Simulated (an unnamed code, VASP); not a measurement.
WSe2 in VASP and in the unnamed code

```
Se W
1.0
     3.17561    0.00000    0.00000
    -1.58781    2.75016    0.00000
     0.00000    0.00000   24.76000
Se W
2 1
Direct
  0.66667 0.33333 0.30921
  0.66667 0.33333 0.44683
  0.33333 0.66667 0.37813
```

Alike in both runs: task single point; functional PBEsol; dispersion D3(BJ); k mesh 12 × 12 × 1; occupations gaussian, width 0.04 eV; no spin polarisation.

|  | VASP | unnamed code |
| --- | --- | --- |
| version | VASP 6.6.1 | unnamed code |
| potentials or method | VASP PAW PBE potentials, release 64 (Se, W_sv), cutoff 400 eV | scalar-relativistic, plane waves, PAW |
| valence electrons in the cell | 26 | 46 |

```tsv
	VASP	unnamed code	unnamed code less VASP
gap on the k mesh at the Fermi level (eV)	1.54	1.54	-0.002
least direct gap on the mesh (eV)	2.11	2.12	+0.004
rms of the force components (eV/Å)	0.066	0.042	-0.0238
```

VASP's potentials were made for PBE, not for PBEsol, and the unnamed code warns of the same on its side. VASP's potentials hold 26 valence electrons a cell and the unnamed code's 46, so a difference there can come from the potentials and not from the codes.

Spin-orbit coupling is off throughout.

Cost of the runs:

- unnamed code: 6.5 s of wall time on 2 threads of an Intel Xeon Platinum 8488C (Sapphire Rapids), started by `dft run input.yaml --threads 2 --pin off --max-ram 5120MiB --backend cpu --events-out ev --progress --plain --runs-dir out`.

Each run was timed once on a host shared with other jobs, which can slow it. A time includes anything else that the run computed. The unnamed code was a development build. These times show the scale of the cost.
